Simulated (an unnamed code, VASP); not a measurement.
ZrO2 in VASP and in the unnamed code

```
Zr O
1.0
     3.59610    0.00000    0.00000
     0.00000    3.59610    0.00000
     0.00000    0.00000    5.07346
Zr O
2 4
Direct
  0.00000 0.00000 0.00000
  0.50000 0.50000 0.50000
  0.00000 0.50000 0.20300
  0.00000 0.50000 0.70300
  0.50000 0.00000 0.29700
  0.50000 0.00000 0.79700
```

Change from the starting cell: zz strain of -2 %, crystal datasets.

Alike in both runs: task electric field gradients; functional PBEsol; k mesh 6 × 6 × 4; occupations fermi-dirac, width 0.01 eV; no spin polarisation.

```csv
,VASP,unnamed code
version,VASP 6.6.1,unnamed code
potentials or method,"VASP PAW PBE potentials, release 64 (Zr_sv, O), cutoff 520 eV","all-electron PAW with datasets made for the crystal, scalar-relativistic"
```

```csv
,VASP,unnamed code,unnamed code less VASP
gap on the k mesh at the Fermi level (eV),3.76,3.77,+0.007
pressure (GPa),3.2,2.7,-0.56
"traceless stress, the component that is largest in VASP (GPa)",5.04,5.16,+0.112
rms of the force components (eV/Å),0.054,0.042,-0.0125
size of Vzz on the site where it differs most (V/Å²),14.5,13.5,-0.96
```

VASP's potentials were made for PBE, not for PBEsol. Atom by atom the forces differ by 0.013 eV/Å (rms over components). The unnamed code ran all-electron here, and VASP with PAW potentials.

Cost of the runs:

- unnamed code: 4.4 s of wall time on 2 threads of an Intel Xeon 6975P-C (Granite Rapids), started by `dft run input.yaml --threads 2 --pin off --max-ram 8192MiB --backend cpu --events-out ev --progress --plain --runs-dir out`.

Each time is that of a single run on a shared host, so it is rough. A run may also have computed things that aren't shown. The unnamed code was a development build. These times show the scale of the cost.
